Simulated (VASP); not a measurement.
# C (Fd-3m) in VASP: relaxation of cell and atoms with PBE

Aim: the relaxation of cell and atoms of C with PBE.

Everything below comes from runs of VASP 6.6.1. Logs are shortened: lines on timing, memory, paths and dates and some standing lists are left out, and cuts for length are marked.

## Step 1: The cell of the first run

It takes space group Fd-3m (No. 227, cubic). The conventional cell has a = 3.567 Å, b = 3.567 Å, c = 3.567 Å, α = 90.00°, β = 90.00°, γ = 90.00°. C (site symmetry -43m) has 4 C at 1.54 Å within 2.1 Å.

## Step 2: Relaxation of cell and atoms, PBE

INCAR

```
PREC = Accurate
ENCUT = 600
EDIFF = 1E-7
ISMEAR = 0
SIGMA = 0.02
LREAL = False
LASPH = True
NELM = 120
ALGO = Normal
ISIF = 3
LWAVE = False
LCHARG = False
GGA = PE
IBRION = 2
NSW = 100
EDIFFG = -0.002
GGA_COMPAT = False
NELMIN = 4
```

KPOINTS

```
Automatic mesh
0
Gamma
  12 12 12
```

POSCAR

```
C
1.0
    0.0000000000      1.7834000000      1.7834000000
    1.7834000000      0.0000000000      1.7834000000
    1.7834000000      1.7834000000      0.0000000000
C
2
Direct
    0.5000000000      0.5000000000      0.5000000000
    0.7500000000      0.7500000000      0.7500000000
```

Potentials or basis: VASP PAW PBE potentials, release 64 (C).

Started as:

```
$ cat potpaw_PBE.64/C/POTCAR > POTCAR
$ mpirun -np 1 vasp_std > vasp.out
```

OUTCAR:

```text
PREC = Accurate
   ENCUT = 600
   EDIFF = 1E-7
   ISMEAR = 0
   LREAL = False
   LASPH = True
   NELM = 120
   ISIF = 3
   GGA = PE
   IBRION = 2
   NSW = 100
   EDIFFG = -0.002
   NELMIN = 4

 ion  position               nearest neighbor table
   1  0.500  0.500  0.500-   2 1.54   2 1.54   2 1.54   2 1.54
   2  0.750  0.750  0.750-   1 1.54   1 1.54   1 1.54   1 1.54

  LATTYP: Found a face centered cubic cell.
 ALAT       =     3.5668000000

  Lattice vectors:

 A1 = (   0.0000000000,   1.7834000000,   1.7834000000)
 A2 = (   1.7834000000,   0.0000000000,   1.7834000000)
 A3 = (   1.7834000000,   1.7834000000,   0.0000000000)

Analysis of symmetry for initial positions (statically):
=====================================================================
 Subroutine PRICEL returns:
 Original cell was already a primitive cell.

 Routine SETGRP: Setting up the symmetry group for a
 face centered cubic supercell.

 Subroutine GETGRP returns: Found 48 space group operations
 (whereof 24 operations were pure point group operations)
 out of a pool of 48 trial point group operations.

The static configuration has the point symmetry T_d .
 The point group associated with its full space group is O_h .

Analysis of symmetry for dynamics (positions and initial velocities):
=====================================================================
 Subroutine PRICEL returns:
 Original cell was already a primitive cell.

 Routine SETGRP: Setting up the symmetry group for a
 face centered cubic supercell.

 Subroutine GETGRP returns: Found 48 space group operations
 (whereof 24 operations were pure point group operations)
 out of a pool of 48 trial point group operations.

The dynamic configuration has the point symmetry T_d .
 The point group associated with its full space group is O_h .

 Subroutine INISYM returns: Found 48 space group operations
 (whereof 24 operations are pure point group operations),
 and found     1 'primitive' translations

----------------------------------------------------------------------------------------

                                     Primitive cell

  volume of cell :      11.3443

  direct lattice vectors                    reciprocal lattice vectors
     0.000000000  1.783400000  1.783400000    -0.280363351  0.280363351  0.280363351
     1.783400000  0.000000000  1.783400000     0.280363351 -0.280363351  0.280363351
     1.783400000  1.783400000  0.000000000     0.280363351  0.280363351 -0.280363351

  length of vectors
     2.522108467  2.522108467  2.522108467     0.485603568  0.485603568  0.485603568

  position of ions in fractional coordinates (direct lattice)
     0.500000000  0.500000000  0.500000000
     0.750000000  0.750000000  0.750000000

  ion indices of the primitive-cell ions
   primitive index   ion index
                 1           1
                 2           2

----------------------------------------------------------------------------------------

 KPOINTS: Automatic mesh

Automatic generation of k-mesh.
 Grid dimensions read from file:
 generate k-points for:   12   12   12

 Generating k-lattice:

  Cartesian coordinates                     Fractional coordinates (reciprocal lattice)
    -0.023363613  0.023363613  0.023363613     0.083333333  0.000000000  0.000000000
     0.023363613 -0.023363613  0.023363613     0.000000000  0.083333333  0.000000000
     0.023363613  0.023363613 -0.023363613     0.000000000  0.000000000  0.083333333

  Length of vectors
     0.040466964  0.040466964  0.040466964

  Shift w.r.t. Gamma in fractional coordinates (k-lattice)
     0.000000000  0.000000000  0.000000000

 Subroutine IBZKPT returns following result:
 ===========================================

 Found     72 irreducible k-points:

 Following reciprocal coordinates:
            Coordinates               Weight
  0.000000  0.000000  0.000000      1.000000
  0.083333  0.000000  0.000000      8.000000
  0.166667  0.000000  0.000000      8.000000
  0.250000  0.000000  0.000000      8.000000
  0.333333  0.000000  0.000000      8.000000
  0.416667  0.000000  0.000000      8.000000
[... 16 lines left out ...]
  0.500000  0.166667  0.000000     24.000000
 -0.416667  0.166667  0.000000     24.000000
 [... further k-points ...]
   k-points           NKPTS =     72   k-points in BZ     NKDIM =     72   number of bands    NBANDS=      8
   number of dos      NEDOS =    301   number of ions     NIONS =      2
   total plane-waves  NPLWV =   8000
   dimension x,y,z NGX =    20 NGY =   20 NGZ =   20
   dimension x,y,z NGXF=    40 NGYF=   40 NGZF=   40
   ions per type =               2
   NGX,Y,Z   is equivalent  to a cutoff of  13.18, 13.18, 13.18 a.u.
   NGXF,Y,Z  is equivalent  to a cutoff of  26.37, 26.37, 26.37 a.u.
 SYSTEM =  unknown system
   PREC   = accura    normal or accurate (medium, high low for compatibility)
   ISTART =      0    job   : 0-new  1-cont  2-samecut
   ICHARG =      2    charge: 1-file 2-atom 10-const
   ISPIN  =      1    spin polarized calculation?
   LNONCOLLINEAR =      F non collinear calculations
   LSORBIT =      F    spin-orbit coupling
   LASPH  =      T    aspherical Exc in radial PAW
   ENCUT  =  600.0 eV  44.10 Ry    6.64 a.u.   5.04  5.04  5.04*2*pi/ulx,y,z
   NELM   =    120;   NELMIN=  4; NELMDL= -5     # of ELM steps
   EDIFF  = 0.1E-06   stopping-criterion for ELM
   LREAL  =      F    real-space projection
   EDIFFG = -.2E-02   stopping-criterion for IOM
   NSW    =    100    number of steps for IOM
   IBRION =      2    ionic relax: 0-MD 1-quasi-New 2-CG
   NFREE  =      1    steps in history (QN), initial steepest desc. (CG)
   ISIF   =      3    stress and relaxation
   ISYM   =      2    0-nonsym 1-usesym 2-fastsym
   POTIM  = 0.5000    time-step for ionic-motion
   TEBEG  =    0.0;   TEEND  =   0.0 temperature during run
   PSTRESS=    0.0 pullay stress
   NELECT =       8.0000    total number of electrons
   NUPDOWN=      -1.0000    fix difference up-down
   EMIN   =  10.00;   EMAX   =-10.00  energy-range for DOS
   EFERMI =   0.00;   METHOD = LEGACY
   ISMEAR =     0;   SIGMA  =   0.02  broadening in eV -4-tet -1-fermi 0-gaus
   EFERMI_NEDOS =   21; number of points for ismear=-14 and -15
   IALGO  =     38    algorithm
   IMIX   =      4    mixing-type and parameters
     AMIX     =   0.40;   BMIX     =  1.00
     AMIX_MAG =   1.60;   BMIX_MAG =  1.00
  volume/ion in A,a.u.               =       5.67        38.28
  Fermi-wavevector in a.u.,A,eV,Ry     =   1.457178  2.753668 28.890189  2.123369
  Thomas-Fermi vector in A             =   2.574010
   LORBIT       =      0    0 simple, 1 ext, 2 COOP (PROOUT), +10 PAW based schemes
   GGA     = PE    functional components
   LHFCALC =     F    Hartree Fock is set to
   AEXX    =    0.0000 exact exchange contribution
   IVDW    =     0    specifies the selected vdW correction
   LEPSILON=     F    determine dielectric tensor
   LRPA    =     F    only Hartree local field effects (RPA)
 conjugate gradient relaxation of ions
 non-spin polarized calculation
 Gauss-broadening in eV      SIGMA  =   0.02
  energy-cutoff  :      600.00
  volume of cell :       11.34
 maximum number of plane-waves:       388
   NGX =  9   NGY =  9   NGZ =  9

--------------------------------------- Ionic step        1  -------------------------------------------

 number of electron       7.9999999 magnetization

 Free energy of the ion-electron system (eV)
  ---------------------------------------------------
  ext. energy  EPLUGINS =         0.00000000
  ---------------------------------------------------
  free energy    TOTEN  =       -18.19009626 eV

  energy without entropy =      -18.19009626  energy(sigma->0) =      -18.19009626

------------------------ aborting loop because EDIFF is reached ----------------------------------------

  FORCE on cell =-STRESS in cart. coord.  units (eV):
  Direction    XX          YY          ZZ          XY          YZ          ZX
  --------------------------------------------------------------------------------------
  -------------------------------------------------------------------------------------
  Total        0.1243407      0.1243407      0.1243407     -0.0000000     -0.0000000      0.0000000
  in kB       17.5609355     17.5609355     17.5609355     -0.0000000     -0.0000000      0.0000000
  external PRESSURE =      17.5609355 kB  Pullay stress =       0.0000000 kB
[... 57 lines left out ...]
  energy  without entropy=      -18.1899659373  energy(sigma->0) =      -18.18996594

--------------------------------------- Ionic step        3  -------------------------------------------

 number of electron       7.9999999 magnetization

 Free energy of the ion-electron system (eV)
  ---------------------------------------------------
  ext. energy  EPLUGINS =         0.00000000
  ---------------------------------------------------
  free energy    TOTEN  =       -18.19034445 eV

  energy without entropy =      -18.19034445  energy(sigma->0) =      -18.19034445

 E-fermi :   9.8530     XC(G=0): -13.2303

 val. band max:        9.6698167293   @ k =   0.0000   0.0000   0.0000
 cond. band min:      13.8141379329   @ k =   0.3333   0.3333   0.0000
 fundamental gap:      4.1443212036
 Fermi energy:         9.8529884572

 k-point     1 :       0.0000    0.0000    0.0000
  band No.  band energies     occupation
      1     -11.7521      2.00000
      2       9.6698      2.00000
      3       9.6698      2.00000
      4       9.6698      2.00000
      5      15.2488      0.00000
      6      15.2488      0.00000
      7      15.2488      0.00000
      8      22.9082      0.00000
[... 243 lines left out ...]
 k-point    24 :      -0.4167    0.1667    0.0000
  band No.  band energies     occupation
      1      -5.5928      2.00000
      2      -2.8186      2.00000
      3       4.2128      2.00000
      4       6.0962      2.00000
      5      17.1888      0.00000
      6      19.8735      0.00000
      7      20.8219      0.00000
      8      25.0592      0.00000

 [... further k-points ...]
[... 5 lines left out ...]
  --------------------------------------------------------------------------------------
  -------------------------------------------------------------------------------------
  Total        0.0008573      0.0008573      0.0008573      0.0000000      0.0000000      0.0000000
  in kB        0.1205977      0.1205977      0.1205977      0.0000000      0.0000000      0.0000000
  external PRESSURE =       0.1205977 kB  Pullay stress =       0.0000000 kB
[... 17 lines left out ...]
  FREE ENERGIE OF THE ION-ELECTRON SYSTEM (eV)
  ---------------------------------------------------
  free  energy   TOTEN  =       -18.1903444488 eV

  energy  without entropy=      -18.1903444488  energy(sigma->0) =      -18.19034445

 reached required accuracy - stopping structural energy minimisation
```

Wall time 17 s (1 thread of Intel Xeon 8481C, shared host); peak memory 0.12 GiB.

Results:

- Free energy: -18.1903 eV
- Relaxed volume: 5.69 Å³/atom
- Relaxed cell: a = 2.525 Å, b = 2.525 Å, c = 2.525 Å, α = 60.00°, β = 60.00°, γ = 60.00°
- Space group after relaxing (to 0.1 Å): Fd-3m (No. 227)
- Energy gained by relaxing: 0.1 meV/atom
- Ionic steps: 3
- Pressure after relaxing: 0.0 GPa
- Band gap on the k mesh: 4.14 eV (least direct gap 5.58 eV)

Step by step:
```tsv
step	energy change (eV)	largest force (eV/Å)	pressure (GPa)	volume (Å³)
1	0.0000	0.0000	1.76	11.34
2	0.0001	0.0000	-2.12	11.45
3	-0.0002	0.0000	0.01	11.39
```

Final structure:
```
CELL_PARAMETERS angstrom
0.00000 1.78579 1.78579
1.78579 0.00000 1.78579
1.78579 1.78579 0.00000
ATOMIC_POSITIONS crystal
C 0.50000 0.50000 0.50000
C 0.75000 0.75000 0.75000
```

A k mesh can miss the band edges. PBE usually gives volumes a little too large and moduli too small.
